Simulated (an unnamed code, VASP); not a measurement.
# One calculation of Rb2H3, two programs

```
Rb H
1.0
     5.09797    0.00000    0.00000
    -2.54899    4.41498    0.00000
     0.00000    0.00000   14.13763
Rb H
2 3
Direct
  0.66667 0.33333 0.17651
  0.66667 0.33333 0.82349
  0.00000 0.00000 0.47337
  0.00000 0.00000 0.52663
  0.66667 0.33333 0.00000
```

Alike in both runs: functional PBE; k mesh 9 × 9 × 4; occupations gaussian, width 0.1 eV; no spin polarisation.

The unnamed code relaxed the structure, and its values are those at the end. VASP's run is a single point on that final structure, the one shown.

|  | VASP | unnamed code |
| --- | --- | --- |
| version | VASP 6.6.1 | unnamed code |
| potentials or method | VASP PAW PBE potentials, release 64 (Rb_sv, H) | scalar-relativistic, plane waves, PAW |
| plane-wave cutoff (eV) | 520 | 420 |
| valence electrons in the cell | 21 | 21 |

```tsv
	VASP	unnamed code	unnamed code less VASP
gap on the k mesh at the Fermi level (eV)	none	none	-
pressure (GPa)	0.0	0.0	+0.02
```

A gap of «none» marks a metal or a gap that the smearing closes.

Cost of the runs:

|  | unnamed code | VASP |
| --- | --- | --- |
| wall time | 30 s | not given |
| run on | 1 thread | 1 core |
| processor | AMD EPYC 9R45 (Zen 5) | AMD EPYC 9R45 (Zen 5) |
| launch command | `dft run input.yaml --threads 1 --pin off --max-ram 2048MiB --backend cpu --events-out ev --progress --plain --runs-dir out` | `mpirun -np 1 vasp_std > vasp.out` |

Each run was timed once on a host shared with other jobs, which can slow it. The unnamed code's time covers its whole relaxation, of 6 steps. The unnamed code was a development build.
